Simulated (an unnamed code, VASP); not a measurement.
# Bi in VASP and in the unnamed code

```
Bi
1.0
     0.00000    2.53319    2.53319
     2.53319    0.00000    2.53319
     2.53319    2.53319    0.00000
Bi
1
Cartesian
  0.0000 0.0000 0.0000
```

Alike in both runs: task single point; functional revPBE; k mesh 18 × 18 × 18; occupations fermi-dirac, width 0.1 eV; no spin polarisation.

```csv
,VASP,unnamed code
version,VASP 6.6.1,unnamed code
potentials or method,"VASP PAW PBE potentials, release 64 (Bi_d)","plane waves (420 eV) with PAW, scalar-relativistic"
plane-wave cutoff (eV),520,420
valence electrons in the cell,15,15
```

|  | VASP | unnamed code | unnamed code less VASP |
| --- | --- | --- | --- |
| pressure (GPa) | -0.2 | -0.1 | +0.05 |

VASP's potentials were made for PBE, not for revPBE.

Neither program's run includes spin-orbit coupling.
